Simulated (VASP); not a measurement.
# In (P-62m) in VASP: notebook

In is run at these levels: PBE; tasks: single point.

Program: VASP 6.6.1. These are calculated values, not measurements. Logs are shortened: lines on timing, memory, paths and dates and some standing lists are left out, and cuts for length are marked.

**1. The cell of the first run**

The structure is hexagonal, space group P-62m (No. 189). The conventional cell has a = 6.362 Å, b = 6.362 Å, c = 3.196 Å, α = 90.00°, β = 90.00°, γ = 120.00°. Within 4.2 Å of In (site symmetry m2m) lie 10 In at 3.20 to 3.72 Å. In (site symmetry -62m) has 14 In at 3.20 to 3.72 Å within 4.2 Å.

The cell was generated, and may not be a known phase.

**2. Single point, PBE**

File INCAR:

```
SYSTEM = In
  PREC = Accurate
  ENCUT = 520
  EDIFF = 1E-7
  ISMEAR = 0
  SIGMA = 0.1
  LREAL = .False.
  LASPH = .True.
  NELM = 60
  ALGO = Normal
  ISIF = 2
  LWAVE = .False.
  LCHARG = .True.
  GGA = PE
  LELF = .True.
  LVHAR = .True.
  NBANDS = 34
```

File KPOINTS:

```
Automatic mesh
0
Gamma
  3 3 6
  0 0 0
```

File POSCAR:

```
In
1.0
    6.3623889000      0.0000000000      0.0000000000
   -3.1811944000      5.5099904000      0.0000000000
    0.0000000000      0.0000000000      3.1961261000
In
4
Direct
    0.4723660000      0.0000000000      0.0000000000
    0.0000000000      0.4723660000      0.0000000000
    0.5276340000      0.5276340000      0.0000000000
    0.0000000000      0.0000000000      0.5000000000
```

Potentials or basis: VASP PAW PBE potentials, release 64 (In_d).

Command:

```console
> cat potpaw_PBE.64/In_d/POTCAR > POTCAR
> mpirun -np 1 vasp_std > vasp.out
```

OUTCAR:

```text
SYSTEM = In
   PREC = Accurate
   ENCUT = 520
   EDIFF = 1E-7
   ISMEAR = 0
   LREAL = .False.
   LASPH = .True.
   NELM = 60
   ISIF = 2
   GGA = PE

 ion  position               nearest neighbor table
   1  0.472  0.000  0.000-   3 3.20   3 3.20   2 3.20   2 3.20   4 3.40   4 3.40   4 3.72   4 3.72

   2  0.000  0.472  0.000-   3 3.20   3 3.20   1 3.20   1 3.20   4 3.40   4 3.40   4 3.72   4 3.72

   3  0.528  0.528  0.000-   1 3.20   1 3.20   2 3.20   2 3.20   4 3.40   4 3.40   4 3.72   4 3.72

   4  0.000  0.000  0.500-   2 3.40   2 3.40   1 3.40   1 3.40   3 3.40   3 3.40   2 3.72   2 3.72
                             1 3.72   1 3.72   3 3.72   3 3.72

  LATTYP: Found a hexagonal cell.
 ALAT       =     6.3623889000
 C/A-ratio  =     0.5023468622

  Lattice vectors:

 A1 = (   6.3623889000,   0.0000000000,   0.0000000000)
 A2 = (  -3.1811944000,   5.5099904000,   0.0000000000)
 A3 = (   0.0000000000,   0.0000000000,   3.1961261000)

Analysis of symmetry for initial positions (statically):
=====================================================================
 Subroutine PRICEL returns:
 Original cell was already a primitive cell.

 Routine SETGRP: Setting up the symmetry group for a
 hexagonal supercell.

 Subroutine GETGRP returns: Found 12 space group operations
 (whereof 12 operations were pure point group operations)
 out of a pool of 24 trial point group operations.

The static configuration has the point symmetry D_3h.

Analysis of symmetry for dynamics (positions and initial velocities):
=====================================================================
 Subroutine PRICEL returns:
 Original cell was already a primitive cell.

 Routine SETGRP: Setting up the symmetry group for a
 hexagonal supercell.

 Subroutine GETGRP returns: Found 12 space group operations
 (whereof 12 operations were pure point group operations)
 out of a pool of 24 trial point group operations.

The dynamic configuration has the point symmetry D_3h.

 Subroutine INISYM returns: Found 12 space group operations
 (whereof 12 operations are pure point group operations),
 and found     1 'primitive' translations

----------------------------------------------------------------------------------------

                                     Primitive cell

  volume of cell :     112.0456

  direct lattice vectors                    reciprocal lattice vectors
     6.362388900  0.000000000  0.000000000     0.157173668  0.090744258  0.000000000
    -3.181194400  5.509990400  0.000000000     0.000000000  0.181488519  0.000000000
     0.000000000  0.000000000  3.196126100     0.000000000  0.000000000  0.312878769

  length of vectors
     6.362388900  6.362388861  3.196126100     0.181488518  0.181488519  0.312878769

  position of ions in fractional coordinates (direct lattice)
     0.472366000  0.000000000  0.000000000
     0.000000000  0.472366000  0.000000000
     0.527634000  0.527634000  0.000000000
     0.000000000  0.000000000  0.500000000

  ion indices of the primitive-cell ions
   primitive index   ion index
                 1           1
                 2           2
                 3           3
                 4           4

----------------------------------------------------------------------------------------

 KPOINTS: Automatic mesh

Automatic generation of k-mesh.
 Grid dimensions read from file:
 generate k-points for:    3    3    6

 Generating k-lattice:

  Cartesian coordinates                     Fractional coordinates (reciprocal lattice)
     0.052391223  0.030248086  0.000000000     0.333333333  0.000000000  0.000000000
     0.000000000  0.060496173  0.000000000     0.000000000  0.333333333  0.000000000
     0.000000000  0.000000000  0.052146462     0.000000000  0.000000000  0.166666667

  Length of vectors
     0.060496173  0.060496173  0.052146462

  Shift w.r.t. Gamma in fractional coordinates (k-lattice)
     0.000000000  0.000000000  0.000000000

 Subroutine IBZKPT returns following result:
 ===========================================

 Found     12 irreducible k-points:

 Following reciprocal coordinates:
            Coordinates               Weight
  0.000000  0.000000  0.000000      1.000000
  0.333333  0.000000  0.000000      6.000000
  0.333333  0.333333  0.000000      2.000000
  0.000000  0.000000  0.166667      2.000000
  0.333333  0.000000  0.166667     12.000000
  0.333333  0.333333  0.166667      4.000000
  0.000000  0.000000  0.333333      2.000000
  0.333333  0.000000  0.333333     12.000000
  0.333333  0.333333  0.333333      4.000000
  0.000000  0.000000  0.500000      1.000000
  0.333333  0.000000  0.500000      6.000000
  0.333333  0.333333  0.500000      2.000000
   k-points           NKPTS =     12   k-points in BZ     NKDIM =     12   number of bands    NBANDS=     34
   number of dos      NEDOS =    301   number of ions     NIONS =      4
   total plane-waves  NPLWV =  55296
   dimension x,y,z NGX =    48 NGY =   48 NGZ =   24
   dimension x,y,z NGXF=    96 NGYF=   96 NGZF=   48
   ions per type =               4
   NGX,Y,Z   is equivalent  to a cutoff of  12.54, 12.54, 12.48 a.u.
   NGXF,Y,Z  is equivalent  to a cutoff of  25.08, 25.08, 24.97 a.u.
 SYSTEM =  In
   PREC   = accura    normal or accurate (medium, high low for compatibility)
   ISTART =      0    job   : 0-new  1-cont  2-samecut
   ICHARG =      2    charge: 1-file 2-atom 10-const
   ISPIN  =      1    spin polarized calculation?
   LNONCOLLINEAR =      F non collinear calculations
   LSORBIT =      F    spin-orbit coupling
   LASPH  =      T    aspherical Exc in radial PAW
   ENCUT  =  520.0 eV  38.22 Ry    6.18 a.u.  11.83 11.83  5.94*2*pi/ulx,y,z
   NELM   =     60;   NELMIN=  2; NELMDL= -5     # of ELM steps
   EDIFF  = 0.1E-06   stopping-criterion for ELM
   LREAL  =      F    real-space projection
   EDIFFG = 0.1E-05   stopping-criterion for IOM
   NSW    =      0    number of steps for IOM
   IBRION =     -1    ionic relax: 0-MD 1-quasi-New 2-CG
   NFREE  =      0    steps in history (QN), initial steepest desc. (CG)
   ISIF   =      2    stress and relaxation
   ISYM   =      2    0-nonsym 1-usesym 2-fastsym
   POTIM  = 0.5000    time-step for ionic-motion
   TEBEG  =    0.0;   TEEND  =   0.0 temperature during run
   PSTRESS=    0.0 pullay stress
   NELECT =      52.0000    total number of electrons
   NUPDOWN=      -1.0000    fix difference up-down
   EMIN   =  10.00;   EMAX   =-10.00  energy-range for DOS
   EFERMI =   0.00;   METHOD = LEGACY
   ISMEAR =     0;   SIGMA  =   0.10  broadening in eV -4-tet -1-fermi 0-gaus
   EFERMI_NEDOS =   21; number of points for ismear=-14 and -15
   IALGO  =     38    algorithm
   IMIX   =      4    mixing-type and parameters
     AMIX     =   0.40;   BMIX     =  1.00
     AMIX_MAG =   1.60;   BMIX_MAG =  1.00
  volume/ion in A,a.u.               =      28.01       189.03
  Fermi-wavevector in a.u.,A,eV,Ry     =   1.267489  2.395207 21.858155  1.606529
  Thomas-Fermi vector in A             =   2.400634
   LORBIT       =      0    0 simple, 1 ext, 2 COOP (PROOUT), +10 PAW based schemes
   GGA     = PE    functional components
   LHFCALC =     F    Hartree Fock is set to
   AEXX    =    0.0000 exact exchange contribution
   IVDW    =     0    specifies the selected vdW correction
   LEPSILON=     F    determine dielectric tensor
   LRPA    =     F    only Hartree local field effects (RPA)
 non-spin polarized calculation
 Gauss-broadening in eV      SIGMA  =   0.10
  energy-cutoff  :      520.00
  volume of cell :      112.05
 maximum number of plane-waves:      3048
 NGX is ok and might be reduce to    48

 number of electron      52.0000011 magnetization

 Free energy of the ion-electron system (eV)
  ---------------------------------------------------
  ext. energy  EPLUGINS =         0.00000000
  ---------------------------------------------------
  free energy    TOTEN  =       -10.13080876 eV

  energy without entropy =      -10.11707359  energy(sigma->0) =      -10.12394118

 E-fermi :   6.6675     XC(G=0):  -9.9134

 val. band max:        6.6482393119   @ k =   0.3333   0.3333   0.3333
 cond. band min:       6.7226165166   @ k =   0.3333   0.0000   0.5000
 fundamental gap:      0.0743772047
 Fermi energy:         6.6675257851

 k-point     1 :       0.0000    0.0000    0.0000
  band No.  band energies     occupation
      1      -8.1462      2.00000
      2      -8.0383      2.00000
      3      -8.0383      2.00000
      4      -7.9827      2.00000
      5      -7.9098      2.00000
      6      -7.8570      2.00000
[... 26 lines left out ...]
     33      15.3936      0.00000
     34      15.7603      0.00000

 k-point     2 :       0.3333    0.0000    0.0000
  band No.  band energies     occupation
      1      -8.1006      2.00000
      2      -8.0186      2.00000
      3      -7.9969      2.00000
      4      -7.9435      2.00000
      5      -7.9008      2.00000
      6      -7.8755      2.00000
[... 26 lines left out ...]
     33      14.8920      0.00000
     34      14.9698      0.00000

 k-point     3 :       0.3333    0.3333    0.0000
  band No.  band energies     occupation
      1      -8.0369      2.00000
      2      -8.0369      2.00000
      3      -7.9897      2.00000
      4      -7.9207      2.00000
      5      -7.9065      2.00000
      6      -7.8620      2.00000
[... 26 lines left out ...]
     33      14.3157      0.00000
     34      14.4424      0.00000

 k-point     4 :       0.0000    0.0000    0.1667
  band No.  band energies     occupation
      1      -8.0790      2.00000
      2      -7.9976      2.00000
      3      -7.9976      2.00000
      4      -7.9169      2.00000
      5      -7.8347      2.00000
      6      -7.8146      2.00000
[... 26 lines left out ...]
     33      13.5037      0.00000
     34      13.6051      0.00000

 k-point     5 :       0.3333    0.0000    0.1667
  band No.  band energies     occupation
      1      -8.0336      2.00000
      2      -7.9567      2.00000
      3      -7.9319      2.00000
      4      -7.8735      2.00000
      5      -7.8591      2.00000
      6      -7.8217      2.00000
[... 26 lines left out ...]
     33      13.0015      0.00000
     34      13.1447      0.00000

 k-point     6 :       0.3333    0.3333    0.1667
  band No.  band energies     occupation
      1      -7.9560      2.00000
      2      -7.9560      2.00000
      3      -7.8999      2.00000
      4      -7.8884      2.00000
      5      -7.8583      2.00000
      6      -7.8583      2.00000
[... 26 lines left out ...]
     33      11.4549      0.00000
     34      11.7523      0.00000

 k-point     7 :       0.0000    0.0000    0.3333
  band No.  band energies     occupation
      1      -8.0019      2.00000
      2      -7.9518      2.00000
      3      -7.9518      2.00000
      4      -7.9238      2.00000
      5      -7.8742      2.00000
      6      -7.8742      2.00000
[... 26 lines left out ...]
     33      10.8795      0.00000
     34      12.3185      0.00000

 k-point     8 :       0.3333    0.0000    0.3333
  band No.  band energies     occupation
      1      -7.9722      2.00000
      2      -7.9380      2.00000
      3      -7.9065      2.00000
      4      -7.8820      2.00000
      5      -7.8564      2.00000
      6      -7.8343      2.00000
[... 26 lines left out ...]
     33      11.0827      0.00000
     34      12.8068      0.00000

 k-point     9 :       0.3333    0.3333    0.3333
  band No.  band energies     occupation
      1      -7.9148      2.00000
      2      -7.9148      2.00000
      3      -7.8863      2.00000
      4      -7.8774      2.00000
      5      -7.8774      2.00000
      6      -7.8613      2.00000
[... 26 lines left out ...]
     33      11.5985      0.00000
     34      12.4255      0.00000

 k-point    10 :       0.0000    0.0000    0.5000
  band No.  band energies     occupation
      1      -7.9807      2.00000
      2      -7.9766      2.00000
      3      -7.9362      2.00000
      4      -7.9362      2.00000
      5      -7.9077      2.00000
      6      -7.9077      2.00000
[... 26 lines left out ...]
     33       8.6636      0.00000
     34      10.8090      0.00000

 k-point    11 :       0.3333    0.0000    0.5000
  band No.  band energies     occupation
      1      -7.9727      2.00000
      2      -7.9566      2.00000
      3      -7.9318      2.00000
      4      -7.9095      2.00000
      5      -7.8968      2.00000
      6      -7.8660      2.00000
[... 26 lines left out ...]
     33      10.6652      0.00000
     34      12.3801      0.00000

 k-point    12 :       0.3333    0.3333    0.5000
  band No.  band energies     occupation
      1      -7.9350      2.00000
      2      -7.9350      2.00000
      3      -7.9253      2.00000
      4      -7.9253      2.00000
      5      -7.9035      2.00000
      6      -7.8790      2.00000
[... 26 lines left out ...]
     33      12.4347      0.00000
     34      13.2140      0.00000

------------------------ aborting loop because EDIFF is reached ----------------------------------------

  FORCE on cell =-STRESS in cart. coord.  units (eV):
  Direction    XX          YY          ZZ          XY          YZ          ZX
  --------------------------------------------------------------------------------------
  -------------------------------------------------------------------------------------
  Total        0.3713347      0.3713347     -0.7206875      0.0000000      0.0000000      0.0000000
  in kB        5.3098368      5.3098368    -10.3053474      0.0000000      0.0000000      0.0000000
  external PRESSURE =       0.1047754 kB  Pullay stress =       0.0000000 kB

 VOLUME and BASIS-vectors are now :
 -----------------------------------------------------------------------------
  energy-cutoff  :      520.00
  volume of cell :      112.05
      direct lattice vectors                 reciprocal lattice vectors
     6.362388900  0.000000000  0.000000000     0.157173668  0.090744258  0.000000000
    -3.181194400  5.509990400  0.000000000     0.000000000  0.181488519  0.000000000
     0.000000000  0.000000000  3.196126100     0.000000000  0.000000000  0.312878769

 POSITION                                       TOTAL-FORCE (eV/Angst)
 -----------------------------------------------------------------------------------
      3.00538      0.00000      0.00000        -0.000286      0.000000     -0.000000
     -1.50269      2.60273      0.00000         0.000143     -0.000248      0.000000
      1.67851      2.90726      0.00000         0.000143      0.000248     -0.000000
      0.00000      0.00000      1.59806         0.000000      0.000000      0.000000
 -----------------------------------------------------------------------------------
    total drift:                                0.000000      0.000000     -0.000000

  FREE ENERGIE OF THE ION-ELECTRON SYSTEM (eV)
  ---------------------------------------------------
  free  energy   TOTEN  =       -10.1308087623 eV

  energy  without entropy=      -10.1170735884  energy(sigma->0) =      -10.12394118
```

It took 20 s on 1 thread of Intel Xeon 6975P-C (Granite Rapids), shared host; peak memory 0.23 GiB.

Results:

```yaml
Free_energy: -10.1308 eV
Pressure: 0.0 GPa
Band_gap_on_the_k_mesh: zero (bands 26 and 27 overlap by 3.20 eV)
```

Levels at points of the mesh, in eV from the Fermi level:
```tsv
k point	band 22	band 23	band 24	band 25	band 26	band 27	band 28	band 29	band 30	band 31
(0.00, 0.00, 0.00)	-4.18	-4.18	-4.18	-2.96	-2.84	-2.84	5.78	5.81	5.81	5.97
(0.00, 0.00, 0.50)	-4.37	-0.84	-0.84	-0.64	-0.24	-0.06	0.21	0.21	0.70	0.70
```

Caveat: the k points lie up to 0.38 Å⁻¹ apart, too coarse for converged energies and pressures of a metal; spin-orbit coupling is left out, which moves the levels of the heavy elements.

**3. Single point, PBE**

File INCAR:

```
PREC = Accurate
ENCUT = 520
EDIFF = 1E-6
ISMEAR = 0
SIGMA = 0.1
LREAL = F
LASPH = T
NELM = 80
ALGO = Fast
ISIF = 2
LWAVE = F
LCHARG = F
GGA = PE
NBANDS = 34
```

File KPOINTS:

```
regular mesh
0
Gamma
  12 12 14
```

File POSCAR:

```
In
1.0
    6.3655736938     -0.0000000289      0.0000000000
   -3.1827868219      5.5127485430      0.0000000000
    0.0000000000      0.0000000000      3.1937164321
In
4
Direct
    0.4724759836      0.0000000000      0.0000000000
    0.0000000000      0.4724759836      0.0000000000
    0.5275240164      0.5275240164      0.0000000000
    0.0000000000      0.0000000000      0.5000000000
```

Potentials or basis: VASP PAW PBE potentials, release 64 (In_d).

Command:

```console
> cat potpaw_PBE.64/In_d/POTCAR > POTCAR
> mpirun -np 1 vasp_std > vasp.out
```

Wall time 3.2 min (1 thread of Intel Xeon 6975P-C (Granite Rapids), shared host); peak memory 0.52 GiB.

Results (log left out):

```
Free energy            : -10.1404 eV
Pressure               : 0.0 GPa
Band gap on the k mesh : zero (bands 26 and 27 overlap by 4.01 eV)
```

Forces on the atoms (eV/Å):
```
In   0.002  0.000  0.000
In  -0.001  0.002  0.000
In  -0.001 -0.002  0.000
In   0.000  0.000  0.000
```

Levels at points of the mesh, in eV from the Fermi level:
| k point | band 24 | band 25 | band 26 | band 27 | band 28 | band 29 |
| --- | --- | --- | --- | --- | --- | --- |
| (0.00, 0.00, 0.00) | -4.22 | -3.00 | -2.89 | -2.89 | 5.76 | 5.76 |
| (0.50, 0.00, 0.00) | -4.85 | -0.13 | 0.06 | 0.91 | 1.71 | 3.10 |
| (0.00, 0.00, 0.50) | -0.88 | -0.68 | -0.28 | -0.09 | 0.17 | 0.17 |
| (0.50, 0.00, 0.50) | -2.60 | -1.74 | -1.42 | -0.66 | -0.04 | 2.80 |

Caveat: spin-orbit coupling is left out, which moves the levels of the heavy elements.

**4. Single point, PBE**

File INCAR:

```
SYSTEM = In
ALGO     = Fast           ! electronic algorithm
EDIFF    = 1E-6           ! SCF threshold, eV
ENCUT    = 520            ! plane-wave cutoff, eV
GGA      = PE             ! functional
ISIF     = 2              ! what is computed and relaxed
ISMEAR   = 0              ! smearing method
LASPH    = .True.         ! aspherical terms in the spheres
LCHARG   = .False.        ! write CHGCAR
LREAL    = .False.        ! projectors in reciprocal space
LWAVE    = .False.        ! write WAVECAR
NBANDS   = 34             ! bands
NELM     = 80             ! most SCF steps
PREC     = Accurate       ! precision mode
SIGMA    = 0.1            ! smearing width, eV
```

File KPOINTS:

```
k-points
0
Gamma
  12 12 14
  0 0 0
```

POSCAR is that of step 3.

Command:

```console
> cat potpaw_PBE.64/In_d/POTCAR > POTCAR
> mpirun -np 1 vasp_std > vasp.out
```

Run time: 3 min. Hardware: 1 thread of Intel Xeon 6975P-C (Granite Rapids), shared host; peak memory 0.52 GiB.

Results (log left out):

| Item | Value |
| --- | --- |
| Free energy | -10.1404 eV |
| Pressure | 0.0 GPa |
| Band gap on the k mesh | zero (bands 26 and 27 overlap by 4.01 eV) |

Forces in eV/Å, atoms in the order of the input:
```
In   0.002  0.000  0.000
In  -0.001  0.002  0.000
In  -0.001 -0.002  0.000
In   0.000  0.000  0.000
```

Levels at points of the mesh, in eV from the Fermi level:
```
           k point  band 22  band 23  band 24  band 25  band 26  band 27  band 28  band 29  band 30  band 31
(0.00, 0.00, 0.00)    -4.23    -4.22    -4.22    -3.00    -2.89    -2.89     5.76     5.76     5.76     5.91
(0.50, 0.00, 0.00)    -7.73    -5.28    -4.85    -0.13     0.06     0.91     1.71     3.10     3.24     7.17
(0.00, 0.00, 0.50)    -4.41    -0.88    -0.88    -0.68    -0.28    -0.09     0.17     0.17     0.66     0.66
(0.50, 0.00, 0.50)    -4.17    -3.43    -2.60    -1.74    -1.42    -0.66    -0.04     2.80     3.71     3.85
```

Caveat: spin-orbit coupling is left out, which moves the levels of the heavy elements.

The gap in the log of VASP goes by the Fermi energy; the results here count the filled bands.